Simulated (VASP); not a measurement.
# Ir (Pm-3m) in VASP: further runs, part 2 of 2

VASP 6.6.1.

### Step 3. Electric field gradients, PBE (volume scaled by 0.9405)

INCAR

```
ALGO = Normal
EDIFF = 1E-8
ENCUT = 400
GGA = PE
GGA_COMPAT = False
ISIF = 2
ISMEAR = -1
LASPH = True
LCHARG = False
LEFG = True
LREAL = False
LWAVE = False
NBANDS = 10
NELM = 120
PREC = Accurate
SIGMA = 0.05
```

KPOINTS

```
k-points
0
Gamma
  14 14 14
```

POSCAR

```
Ir
1.0
    2.5179487926      0.0000000000      0.0000000000
    0.0000000000      2.5179487926      0.0000000000
    0.0000000000      0.0000000000      2.5179487926
Ir
1
Direct
    0.0000000000      0.0000000000      0.0000000000
```

Potentials or basis: VASP PAW PBE potentials, release 64 (Ir).

On the command line:

```
$ cat potpaw_PBE.64/Ir/POTCAR > POTCAR
$ mpirun -np 1 vasp_std > vasp.out
```

OUTCAR:

```text
EDIFF = 1E-8
   ENCUT = 400
   GGA = PE
   ISIF = 2
   ISMEAR = -1
   LASPH = True
   LREAL = False
   NELM = 120
   PREC = Accurate

 ion  position               nearest neighbor table
   1  0.000  0.000  0.000-

  LATTYP: Found a simple cubic cell.
 ALAT       =     2.5179487926

  Lattice vectors:

 A1 = (   2.5179487926,   0.0000000000,   0.0000000000)
[... 517 lines left out ...]
 -----------------------------------------------------------------------------------
    total drift:                                0.000000     -0.000000      0.000000

  FREE ENERGIE OF THE ION-ELECTRON SYSTEM (eV)
  ---------------------------------------------------
  free  energy   TOTEN  =        -7.8203430588 eV

  energy  without entropy=       -7.8107173860  energy(sigma->0) =       -7.81553022

 Electric field gradients (V/A^2)
---------------------------------------------------------------------
 ion       V_xx      V_yy      V_zz      V_xy      V_xz      V_yz
---------------------------------------------------------------------
   1      -0.000    -0.000     0.000     0.000     0.000    -0.000
---------------------------------------------------------------------

 Electric field gradients after diagonalization (V/A^2)
 (convention: |V_zz| > |V_xx| > |V_yy|)
----------------------------------------------------------------------
 ion       V_xx      V_yy      V_zz     asymmetry (V_yy - V_xx)/ V_zz
----------------------------------------------------------------------
   1       0.000    -0.000    -0.000       1.550
----------------------------------------------------------------------

           NMR quadrupolar parameters

 Cq : quadrupolar parameter    Cq=e*Q*V_zz/h
 eta: asymmetry parameters     (V_yy - V_xx)/ V_zz
 Q  : nuclear electric quadrupole moment in mb (millibarn)
----------------------------------------------------------------------
 ion       Cq(MHz)       eta       Q (mb)
----------------------------------------------------------------------
   1      -0.000       1.550       1.000
----------------------------------------------------------------------
```

OSZICAR:

```text
N       E                     dE             d eps       ncg     rms          rms(c)
DAV:   1     0.386184930958E+02    0.38618E+02   -0.36679E+03  2544   0.642E+02
DAV:   2    -0.749161558910E+01   -0.46110E+02   -0.44135E+02  2480   0.172E+02
DAV:   3    -0.819656196845E+01   -0.70495E+00   -0.70132E+00  2766   0.256E+01
DAV:   4    -0.820365945715E+01   -0.70975E-02   -0.70959E-02  2796   0.246E+00
DAV:   5    -0.820381293895E+01   -0.15348E-03   -0.15348E-03  2840   0.344E-01    0.129E+01
DAV:   6    -0.787718934691E+01    0.32662E+00   -0.64393E-01  2740   0.915E+00    0.569E+00
DAV:   7    -0.782517204991E+01    0.52017E-01   -0.15386E-01  3150   0.403E+00    0.160E+00
DAV:   8    -0.782262743192E+01    0.25446E-02   -0.10261E-02  2640   0.142E+00    0.108E+00
DAV:   9    -0.782034111618E+01    0.22863E-02   -0.11030E-03  2660   0.474E-01    0.289E-02
DAV:  10    -0.782034337948E+01   -0.22633E-05   -0.62537E-06  2874   0.240E-02    0.499E-03
DAV:  11    -0.782034308686E+01    0.29262E-06   -0.18279E-07  2760   0.340E-03    0.408E-04
DAV:  12    -0.782034310569E+01   -0.18830E-07   -0.58221E-09  2054   0.659E-04    0.538E-04
DAV:  13    -0.782034306470E+01    0.40993E-07   -0.77558E-10  1460   0.345E-04    0.131E-04
DAV:  14    -0.782034305877E+01    0.59296E-08   -0.51589E-11  1396   0.701E-05
   1 F= -.78203431E+01 E0= -.78155302E+01  d E =-.962567E-02
```

stdout:

```text
POSCAR found type information on POSCAR Ir
 POSCAR found :  1 types and       1 ions
 scaLAPACK will be used
 LDA part: xc-table for (Slater+PW92), standard interpolation
 POSCAR, INCAR and KPOINTS ok, starting setup
 FFT: planning ... GRIDC
 FFT: planning ... GRID_SOFT
 FFT: planning ... GRID
 WAVECAR not read
 entering main loop
ion   1
```

It took 3.1 s on 1 thread of Intel Xeon 6975P-C (Granite Rapids), shared host; peak memory 0.12 GiB.

Results:

| Item | Value |
| --- | --- |
| Free energy | -7.8203 eV |
| Pressure | 18.0 GPa |

Caveat: without QUAD_EFG the Cq values of the log hold for a quadrupole moment of 1 mb, not for the nuclei.

### Step 4. Electric field gradients, PBE (volume scaled by 0.98)

INCAR

```
PREC = Accurate ; ENCUT = 400
EDIFF = 1E-8 ; ISMEAR = -1
SIGMA = 0.05 ; LREAL = False
LASPH = True ; NELM = 120
ALGO = Normal ; ISIF = 2
LWAVE = False ; LCHARG = False
GGA = PE ; LEFG = True
NBANDS = 10 ; GGA_COMPAT = False
```

KPOINTS

```
Automatic mesh
0
Gamma
  14 14 14
```

POSCAR

```
Ir
1.0
    2.5527168920      0.0000000000      0.0000000000
    0.0000000000      2.5527168920      0.0000000000
    0.0000000000      0.0000000000      2.5527168920
Ir
1
Direct
    0.0000000000      0.0000000000      0.0000000000
```

Potentials or basis: VASP PAW PBE potentials, release 64 (Ir).

On the command line:

```
$ cat potpaw_PBE.64/Ir/POTCAR > POTCAR
$ mpirun -np 1 vasp_std > vasp.out
```

OUTCAR:

```text
PREC = Accurate
   ENCUT = 400
   EDIFF = 1E-8
   ISMEAR = -1
   LREAL = False
   LASPH = True
   NELM = 120
   ISIF = 2
   GGA = PE

 ion  position               nearest neighbor table
   1  0.000  0.000  0.000-

  LATTYP: Found a simple cubic cell.
 ALAT       =     2.5527168920

  Lattice vectors:

 A1 = (   2.5527168920,   0.0000000000,   0.0000000000)
 A2 = (   0.0000000000,   2.5527168920,   0.0000000000)
[... 517 lines left out ...]
 -----------------------------------------------------------------------------------
    total drift:                               -0.000000      0.000000      0.000000

  FREE ENERGIE OF THE ION-ELECTRON SYSTEM (eV)
  ---------------------------------------------------
  free  energy   TOTEN  =        -7.8684072556 eV

  energy  without entropy=       -7.8580325056  energy(sigma->0) =       -7.86321988

 Electric field gradients (V/A^2)
---------------------------------------------------------------------
 ion       V_xx      V_yy      V_zz      V_xy      V_xz      V_yz
---------------------------------------------------------------------
   1      -0.000    -0.000    -0.000     0.000    -0.000    -0.000
---------------------------------------------------------------------

 Electric field gradients after diagonalization (V/A^2)
 (convention: |V_zz| > |V_xx| > |V_yy|)
----------------------------------------------------------------------
 ion       V_xx      V_yy      V_zz     asymmetry (V_yy - V_xx)/ V_zz
----------------------------------------------------------------------
   1      -0.000    -0.000    -0.000      -0.100
----------------------------------------------------------------------

           NMR quadrupolar parameters

 Cq : quadrupolar parameter    Cq=e*Q*V_zz/h
 eta: asymmetry parameters     (V_yy - V_xx)/ V_zz
 Q  : nuclear electric quadrupole moment in mb (millibarn)
----------------------------------------------------------------------
 ion       Cq(MHz)       eta       Q (mb)
----------------------------------------------------------------------
   1      -0.000      -0.100       1.000
----------------------------------------------------------------------
```

OSZICAR:

```text
N       E                     dE             d eps       ncg     rms          rms(c)
DAV:   1     0.372389673408E+02    0.37239E+02   -0.36568E+03  2552   0.635E+02
DAV:   2    -0.747016837322E+01   -0.44709E+02   -0.42347E+02  2490   0.167E+02
DAV:   3    -0.826325411187E+01   -0.79309E+00   -0.79017E+00  2874   0.266E+01
DAV:   4    -0.827054506705E+01   -0.72910E-02   -0.72887E-02  2794   0.243E+00
DAV:   5    -0.827070067050E+01   -0.15560E-03   -0.15560E-03  2802   0.335E-01    0.115E+01
DAV:   6    -0.792055977077E+01    0.35014E+00   -0.74836E-01  2738   0.976E+00    0.492E+00
DAV:   7    -0.787303006872E+01    0.47530E-01   -0.15028E-01  3168   0.392E+00    0.157E+00
DAV:   8    -0.787084837953E+01    0.21817E-02   -0.10080E-02  2646   0.139E+00    0.109E+00
DAV:   9    -0.786840351114E+01    0.24449E-02   -0.13076E-03  2632   0.513E-01    0.251E-02
DAV:  10    -0.786840731427E+01   -0.38031E-05   -0.61000E-06  2892   0.232E-02    0.438E-03
DAV:  11    -0.786840725777E+01    0.56495E-07   -0.25204E-07  2748   0.393E-03    0.289E-04
DAV:  12    -0.786840725564E+01    0.21348E-08   -0.65353E-09  2014   0.671E-04
   1 F= -.78684073E+01 E0= -.78632199E+01  d E =-.103748E-01
```

stdout:

```text
POSCAR found type information on POSCAR Ir
 POSCAR found :  1 types and       1 ions
 scaLAPACK will be used
 LDA part: xc-table for (Slater+PW92), standard interpolation
 POSCAR, INCAR and KPOINTS ok, starting setup
 FFT: planning ... GRIDC
 FFT: planning ... GRID_SOFT
 FFT: planning ... GRID
 WAVECAR not read
 entering main loop
ion   1
```

Run time: 4.7 s. Hardware: 1 thread of Intel Xeon 6975P-C (Granite Rapids), shared host; peak memory 0.12 GiB.

Results:

- Free energy: -7.8684 eV
- Pressure: 5.5 GPa

Caveat: without QUAD_EFG the Cq values of the log hold for a quadrupole moment of 1 mb, not for the nuclei.
